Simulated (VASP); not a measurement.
# N (Cm) in VASP: further runs

N is run at these levels: PBEsol; tasks: single point.

All numbers are computed with VASP 6.6.1; they aren't measurements. Logs are shortened: lines on timing, memory, paths and dates and some standing lists are left out, and cuts for length are marked.

### Step 1. The cell of the first run

It takes space group Cm (No. 8, monoclinic). Conventional cell: a = 7.218 Å, b = 4.167 Å, c = 7.006 Å, α = 90.00°, β = 90.00°, γ = 90.00°. N (site symmetry m) has 1 N at 1.11 Å within 1.5 Å. Within 1.5 Å of N (site symmetry m) lie 1 N at 1.11 Å. Within 1.5 Å of N (site symmetry m) lie 1 N at 1.11 Å. N (site symmetry m) has 1 N at 1.11 Å within 1.5 Å.

### Step 2. Single point, PBEsol

Contents of INCAR:

```
SYSTEM = N
PREC = Accurate
ENCUT = 1330
EDIFF = 1E-6
ISMEAR = 0
SIGMA = 0.01
LREAL = .False.
LASPH = .True.
NELM = 120
ALGO = Normal
ISIF = 2
LWAVE = .False.
LCHARG = .False.
GGA = PS
NBANDS = 18
GGA_COMPAT = .False.
```

Contents of KPOINTS:

```
Automatic mesh
0
Gamma
  7 7 4
  0 0 0.5
```

Contents of POSCAR:

```
N
1.0
    4.1672328100      0.0000000000      0.0000000000
   -2.0836164100      3.6089294800      0.0000000000
    0.0000000000      0.0000000000      7.0060035100
N
4
Direct
    0.3333333333      0.6666666667      0.3289300400
    0.3367969643      0.6735939287      0.1710699600
    0.6666666667      0.3333333333      0.8289300400
    0.6666666667      0.3333333333      0.6710699600
```

Potentials or basis: VASP PAW PBE potentials, release 64 (N_h).

Started as:

```
$ cat potpaw_PBE.64/N_h/POTCAR > POTCAR
$ mpirun -np 1 vasp_std > vasp.out
```

OUTCAR:

```text
SYSTEM = N
   PREC = Accurate
   ENCUT = 1330
   EDIFF = 1E-6
   ISMEAR = 0
   LREAL = .False.
   LASPH = .True.
   NELM = 120
   ISIF = 2
   GGA = PS

 ion  position               nearest neighbor table
   1  0.333  0.667  0.329-   2 1.11
   2  0.337  0.674  0.171-   1 1.11
   3  0.667  0.333  0.829-   4 1.11
   4  0.667  0.333  0.671-   3 1.11

  LATTYP: Found a hexagonal cell.
 ALAT       =     4.1672328100
 C/A-ratio  =     1.6812124087

  Lattice vectors:

 A1 = (   4.1672328100,   0.0000000000,   0.0000000000)
 A2 = (  -2.0836164100,   3.6089294800,   0.0000000000)
 A3 = (   0.0000000000,   0.0000000000,   7.0060035100)

Analysis of symmetry for initial positions (statically):
=====================================================================
 Subroutine PRICEL returns:
 Original cell was already a primitive cell.

 Routine SETGRP: Setting up the symmetry group for a
 hexagonal supercell.

 Subroutine GETGRP returns: Found  2 space group operations
 (whereof  2 operations were pure point group operations)
 out of a pool of 24 trial point group operations.

The static configuration has the point symmetry C_1h.

Analysis of symmetry for dynamics (positions and initial velocities):
=====================================================================
 Subroutine PRICEL returns:
 Original cell was already a primitive cell.

 Routine SETGRP: Setting up the symmetry group for a
 hexagonal supercell.

 Subroutine GETGRP returns: Found  2 space group operations
 (whereof  2 operations were pure point group operations)
 out of a pool of 24 trial point group operations.

The dynamic configuration has the point symmetry C_1h.

 Subroutine INISYM returns: Found  2 space group operations
 (whereof  2 operations are pure point group operations),
 and found     1 'primitive' translations

----------------------------------------------------------------------------------------

                                     Primitive cell

  volume of cell :     105.3650

  direct lattice vectors                    reciprocal lattice vectors
     4.167232810  0.000000000  0.000000000     0.239967395  0.138545240  0.000000000
    -2.083616410  3.608929480  0.000000000     0.000000000  0.277090479  0.000000000
     0.000000000  0.000000000  7.006003510     0.000000000  0.000000000  0.142734727

  length of vectors
     4.167232810  4.167232815  7.006003510     0.277090480  0.277090479  0.142734727

  position of ions in fractional coordinates (direct lattice)
     0.333333333  0.666666667  0.328930040
     0.336796964  0.673593929  0.171069960
     0.666666667  0.333333333  0.828930040
     0.666666667  0.333333333  0.671069960

  ion indices of the primitive-cell ions
   primitive index   ion index
                 1           1
                 2           2
                 3           3
                 4           4

----------------------------------------------------------------------------------------

 KPOINTS: Automatic mesh

Automatic generation of k-mesh.
 Grid dimensions read from file:
 generate k-points for:    7    7    4

 Generating k-lattice:

  Cartesian coordinates                     Fractional coordinates (reciprocal lattice)
     0.034281056  0.019792177  0.000000000     0.142857143  0.000000000  0.000000000
     0.000000000  0.039584354  0.000000000     0.000000000  0.142857143  0.000000000
     0.000000000  0.000000000  0.035683682     0.000000000  0.000000000  0.250000000

  Length of vectors
     0.039584354  0.039584354  0.035683682

  Shift w.r.t. Gamma in fractional coordinates (k-lattice)
     0.000000000  0.000000000  0.500000000

 Subroutine IBZKPT returns following result:
 ===========================================

 Found     56 irreducible k-points:

 Following reciprocal coordinates:
            Coordinates               Weight
  0.000000  0.000000  0.125000      2.000000
  0.142857  0.000000  0.125000      4.000000
  0.000000  0.142857  0.125000      2.000000
 -0.142857 -0.000000  0.125000      4.000000
  0.000000 -0.142857  0.125000      2.000000
  0.285714  0.000000  0.125000      4.000000
[... 16 lines left out ...]
  0.428571  0.142857  0.125000      4.000000
 -0.142857 -0.428571  0.125000      4.000000
 [... further k-points ...]
   k-points           NKPTS =     56   k-points in BZ     NKDIM =     56   number of bands    NBANDS=     18
   number of dos      NEDOS =    301   number of ions     NIONS =      4
   total plane-waves  NPLWV = 210000
   dimension x,y,z NGX =    50 NGY =   50 NGZ =   84
   dimension x,y,z NGXF=   100 NGYF=  100 NGZF=  168
   ions per type =               4
   NGX,Y,Z   is equivalent  to a cutoff of  19.95, 19.95, 19.93 a.u.
   NGXF,Y,Z  is equivalent  to a cutoff of  39.89, 39.89, 39.86 a.u.
 SYSTEM =  N
   PREC   = accura    normal or accurate (medium, high low for compatibility)
   ISTART =      0    job   : 0-new  1-cont  2-samecut
   ICHARG =      2    charge: 1-file 2-atom 10-const
   ISPIN  =      1    spin polarized calculation?
   LNONCOLLINEAR =      F non collinear calculations
   LSORBIT =      F    spin-orbit coupling
   LASPH  =      T    aspherical Exc in radial PAW
   ENCUT  = 1330.0 eV  97.75 Ry    9.89 a.u.  12.39 12.39 20.83*2*pi/ulx,y,z
   NELM   =    120;   NELMIN=  2; NELMDL= -5     # of ELM steps
   EDIFF  = 0.1E-05   stopping-criterion for ELM
   LREAL  =      F    real-space projection
   EDIFFG = 0.1E-04   stopping-criterion for IOM
   NSW    =      0    number of steps for IOM
   IBRION =     -1    ionic relax: 0-MD 1-quasi-New 2-CG
   NFREE  =      0    steps in history (QN), initial steepest desc. (CG)
   ISIF   =      2    stress and relaxation
   ISYM   =      2    0-nonsym 1-usesym 2-fastsym
   POTIM  = 0.5000    time-step for ionic-motion
   TEBEG  =    0.0;   TEEND  =   0.0 temperature during run
   PSTRESS=    0.0 pullay stress
   NELECT =      20.0000    total number of electrons
   NUPDOWN=      -1.0000    fix difference up-down
   EMIN   =  10.00;   EMAX   =-10.00  energy-range for DOS
   EFERMI =   0.00;   METHOD = LEGACY
   ISMEAR =     0;   SIGMA  =   0.01  broadening in eV -4-tet -1-fermi 0-gaus
   EFERMI_NEDOS =   21; number of points for ismear=-14 and -15
   IALGO  =     38    algorithm
   IMIX   =      4    mixing-type and parameters
     AMIX     =   0.40;   BMIX     =  1.00
     AMIX_MAG =   1.60;   BMIX_MAG =  1.00
  volume/ion in A,a.u.               =      26.34       177.76
  Fermi-wavevector in a.u.,A,eV,Ry     =   0.940848  1.777944 12.043801  0.885194
  Thomas-Fermi vector in A             =   2.068300
   LORBIT       =      0    0 simple, 1 ext, 2 COOP (PROOUT), +10 PAW based schemes
   GGA     = PS    functional components
   LHFCALC =     F    Hartree Fock is set to
   AEXX    =    0.0000 exact exchange contribution
   IVDW    =     0    specifies the selected vdW correction
   LEPSILON=     F    determine dielectric tensor
   LRPA    =     F    only Hartree local field effects (RPA)
 non-spin polarized calculation
 Gauss-broadening in eV      SIGMA  =   0.01
  energy-cutoff  :     1330.00
  volume of cell :      105.37
 maximum number of plane-waves:     11634
 NGX is ok and might be reduce to    50

 number of electron      20.0000000 magnetization

 Free energy of the ion-electron system (eV)
  ---------------------------------------------------
  ext. energy  EPLUGINS =         0.00000000
  ---------------------------------------------------
  free energy    TOTEN  =       -34.47866084 eV

  energy without entropy =      -34.47866084  energy(sigma->0) =      -34.47866084

 E-fermi :  -6.4357     XC(G=0):  -5.8252

 val. band max:       -6.5084040086   @ k =   0.0000   0.0000   0.1250
 cond. band min:       0.6119918766   @ k =   0.4286   0.2857   0.1250
 fundamental gap:      7.1203958852
 Fermi energy:        -6.4356749124

 k-point     1 :       0.0000    0.0000    0.1250
  band No.  band energies     occupation
      1     -24.8340      2.00000
      2     -24.8098      2.00000
      3     -10.5876      2.00000
      4      -9.9112      2.00000
      5      -8.2334      2.00000
      6      -8.2317      2.00000
[... 10 lines left out ...]
     17       6.3425      0.00000
     18      10.1050      0.00000

 k-point     2 :       0.1429    0.0000    0.1250
  band No.  band energies     occupation
      1     -24.8303      2.00000
      2     -24.8082      2.00000
      3     -10.5479      2.00000
      4      -9.9286      2.00000
      5      -8.2863      2.00000
      6      -8.2515      2.00000
[... 10 lines left out ...]
     17       6.6794      0.00000
     18       8.9065      0.00000

 k-point     3 :       0.0000    0.1429    0.1250
  band No.  band energies     occupation
      1     -24.8303      2.00000
      2     -24.8082      2.00000
      3     -10.5480      2.00000
      4      -9.9283      2.00000
      5      -8.2871      2.00000
      6      -8.2504      2.00000
[... 10 lines left out ...]
     17       6.6828      0.00000
     18       8.9009      0.00000

 k-point     4 :      -0.1429   -0.0000    0.1250
  band No.  band energies     occupation
      1     -24.8303      2.00000
      2     -24.8082      2.00000
      3     -10.5470      2.00000
      4      -9.9302      2.00000
      5      -8.2868      2.00000
      6      -8.2516      2.00000
[... 375 lines left out ...]
      4     -10.0375      2.00000
      5      -8.4737      2.00000
      6      -8.4012      2.00000
[... 10 lines left out ...]
     17       6.8819      0.00000
     18       7.9034      0.00000

 k-point    23 :       0.4286    0.1429    0.1250
  band No.  band energies     occupation
      1     -24.8110      2.00000
      2     -24.8032      2.00000
      3     -10.2784      2.00000
      4     -10.0966      2.00000
      5      -8.5180      2.00000
      6      -8.4186      2.00000
[... 10 lines left out ...]
     17       6.5371      0.00000
     18       7.4665      0.00000

 k-point    24 :      -0.1429   -0.4286    0.1250
  band No.  band energies     occupation
      1     -24.8108      2.00000
      2     -24.8034      2.00000
      3     -10.2714      2.00000
      4     -10.1042      2.00000
      5      -8.5176      2.00000
      6      -8.4191      2.00000
[... 10 lines left out ...]
     17       6.5402      0.00000
     18       7.4696      0.00000

 [... further k-points ...]

------------------------ aborting loop because EDIFF is reached ----------------------------------------

  FORCE on cell =-STRESS in cart. coord.  units (eV):
  Direction    XX          YY          ZZ          XY          YZ          ZX
  --------------------------------------------------------------------------------------
  -------------------------------------------------------------------------------------
  Total        0.0521188      0.0565471     -1.4447112     -0.0000000      0.0127952     -0.0000000
  in kB        0.7925175      0.8598534    -21.9682320     -0.0000000      0.1945639     -0.0000000
  external PRESSURE =      -6.7719537 kB  Pullay stress =       0.0000000 kB

 VOLUME and BASIS-vectors are now :
 -----------------------------------------------------------------------------
  energy-cutoff  :     1330.00
  volume of cell :      105.37
      direct lattice vectors                 reciprocal lattice vectors
     4.167232810  0.000000000  0.000000000     0.239967395  0.138545240  0.000000000
    -2.083616410  3.608929480  0.000000000     0.000000000  0.277090479  0.000000000
     0.000000000  0.000000000  7.006003510     0.000000000  0.000000000  0.142734727

 POSITION                                       TOTAL-FORCE (eV/Angst)
 -----------------------------------------------------------------------------------
     -0.00000      2.40595      2.30449        -0.000000      0.016370     -0.707153
     -0.00000      2.43095      1.19852         0.000000     -0.018046      0.707424
      2.08362      1.20298      5.80749        -0.000000      0.003076     -0.668210
      2.08362      1.20298      4.70152         0.000000     -0.001399      0.667938
 -----------------------------------------------------------------------------------
    total drift:                               -0.000000     -0.000004      0.000023

  FREE ENERGIE OF THE ION-ELECTRON SYSTEM (eV)
  ---------------------------------------------------
  free  energy   TOTEN  =       -34.4786608425 eV

  energy  without entropy=      -34.4786608425  energy(sigma->0) =      -34.47866084
```

Wall time 6 min (1 thread of Intel Xeon Platinum 8259CL at 2.50GHz (Skylake/Cascade Lake), shared host); peak memory 0.67 GiB.

What came out:

```yaml
Free_energy: -34.4787 eV
Pressure: -0.7 GPa
Largest_force: 0.708 eV/Å
Band_gap_on_the_k_mesh: 7.12 eV (least direct gap 7.37 eV)
```

Forces in eV/Å, atoms in the order of the input:
```
N    0.000  0.016 -0.707
N    0.000 -0.018  0.707
N    0.000  0.003 -0.668
N    0.000 -0.001  0.668
```

Caveat: this functional lacks dispersion, which holds the molecules together, so the pressure and a relaxed volume are unreliable; the PAW data sets were made with another functional, which shifts forces and pressure a little; a shifted mesh leaves out Γ, where band edges can lie. A k mesh can miss the band edges.

### Step 3. Single point, PBEsol

Contents of INCAR:

```
PREC = Accurate ; ENCUT = 1330
EDIFF = 1E-6 ; ISMEAR = 0
SIGMA = 0.01 ; LREAL = F
LASPH = T ; NELM = 120
ALGO = Normal ; ISIF = 2
LWAVE = F ; LCHARG = F
GGA = PS ; NBANDS = 18
GGA_COMPAT = F
```

KPOINTS is that of step 2.

Changes to POSCAR since step 2:

```diff
@@ -9,3 +9,3 @@
     0.3333333333      0.6666666667      0.3289300400
-    0.3367969643      0.6735939287      0.1710699600
+    0.3402605953      0.6805211906      0.1710699600
     0.6666666667      0.3333333333      0.8289300400
```

Potentials or basis: VASP PAW PBE potentials, release 64 (N_h).

Started as:

```
$ cat potpaw_PBE.64/N_h/POTCAR > POTCAR
$ mpirun -np 1 vasp_std > vasp.out
```

It took 5.1 min on 1 thread of Intel Xeon Platinum 8259CL at 2.50GHz (Skylake/Cascade Lake), shared host; peak memory 0.68 GiB.

The run converged. Its results:

```
Free energy            : -34.4779 eV
Pressure               : -0.7 GPa
Largest force          : 0.826 eV/Å
Band gap on the k mesh : 7.12 eV (least direct gap 7.36 eV)
```

Forces in eV/Å, atoms in the order of the input:
```
N    0.000  0.038 -0.824
N    0.000 -0.042  0.825
N    0.000  0.006 -0.668
N    0.000 -0.003  0.668
```

Stress tensor (GPa, compression positive):
```
 0.08  0.00  0.00
 0.00  0.09  0.05
 0.00  0.05 -2.39
```

Levels at points of the mesh, in eV from the valence-band top:
| k point | band 7 | band 8 | band 9 | band 10 | band 11 | band 12 | band 13 | band 14 |
| --- | --- | --- | --- | --- | --- | --- | --- | --- |
| (0.00, 0.00, 0.12) | -1.63 | -1.63 | -1.01 | 0.00 | 7.78 | 7.80 | 8.21 | 8.23 |

Caveat: this functional lacks dispersion, which holds the molecules together, so the pressure and a relaxed volume are unreliable; the PAW data sets were made with another functional, which shifts forces and pressure a little; a shifted mesh leaves out Γ, where band edges can lie. A k mesh can miss the band edges.
